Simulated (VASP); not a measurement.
# La3AlP: single point with LDA

Crystal: La3AlP.

```
CELL_PARAMETERS angstrom
5.43425 0.00000 0.00000
0.00000 5.43425 0.00000
0.00000 0.00000 5.43425
ATOMIC_POSITIONS crystal
Al 0.00000 0.00000 0.00000
P 0.50000 0.50000 0.50000
La 0.50000 0.50000 0.00000
La 0.00000 0.50000 0.50000
La 0.50000 0.00000 0.50000
```

```json
{
 "Program": "VASP 6.6.1",
 "Task": "single point",
 "Functional": "LDA",
 "Potentials or basis": "VASP PAW LDA potentials, release 64 (Al, P, La)",
 "Cutoff": "520 eV",
 "k mesh": "5 × 5 × 5",
 "Occupations": "gaussian, width 0.05 eV",
 "Spin": "no spin polarisation",
 "Dipole correction": "no",
 "Further INCAR settings": "ALGO = Normal; EDIFF = 1e-06; NBANDS = 28"
}
```

| Quantity | Value |
| --- | --- |
| Pressure | 0.8 GPa |
| Band gap on the k mesh | zero (an odd number of electrons rules out a gap without spin polarisation) |

Levels at points of the mesh, in eV from the Fermi level:
| k point | band 19 | band 20 | band 21 | band 22 | band 23 | band 24 |
| --- | --- | --- | --- | --- | --- | --- |
| (0.00, 0.00, 0.00) | -0.74 | -0.74 | -0.35 | -0.35 | 1.00 | 1.00 |

It took 24 s on 1 thread of Intel Xeon 8481C, with other jobs on the host, peak memory 0.23 GiB.

Caveat: spin-orbit coupling is left out, which moves the levels of the heavy elements.
